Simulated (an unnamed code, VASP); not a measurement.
SnO2: VASP beside the unnamed code

```
CELL_PARAMETERS angstrom
3.22082 0.00000 0.00000
-1.61041 2.78931 0.00000
0.00000 0.00000 28.53365
ATOMIC_POSITIONS crystal
Sn 0.00000 0.00000 0.31542
O 0.33333 0.66667 0.34965
O 0.66667 0.33333 0.28119
```

Change from the starting cell: hydrostatic strain +1.0%.

Alike in both runs: task single point; functional HSE06; k mesh 6 × 6 × 1; no spin polarisation.

```csv
,VASP,unnamed code
version,VASP 6.6.1,unnamed code
potentials or method,"VASP PAW PBE potentials, release 64 (Sn_d, O)","plane waves, PAW"
plane-wave cutoff (eV),520,420
occupations,"gaussian, width 0.01 eV",fixed
valence electrons in the cell,26,26
```

The unnamed code gave:

* gap on the k mesh at the Fermi level (eV): 4.30
* rms of the force components (eV/Å): 0.093

What did VASP give for the same quantities?

gap on the k mesh at the Fermi level (eV): 4.27; rms of the force components (eV/Å): 0.069.

Atom by atom the forces differ by 0.024 eV/Å (rms over components). The unnamed code's warnings: stress exchange threshold loose, stress scf threshold loose.

How long it took:

- unnamed code: 39 s of wall time on 4 threads of an AMD EPYC 9R45 (Zen 5), started by `dft run input.yaml --threads 4 --pin off --max-ram 5529MiB --backend cpu --events-out ev --progress --plain --runs-dir out`.

Each run was timed once on a host shared with other jobs, which can slow it. A run may also have computed things that aren't shown. The unnamed code was a development build. These times show the scale of the cost.
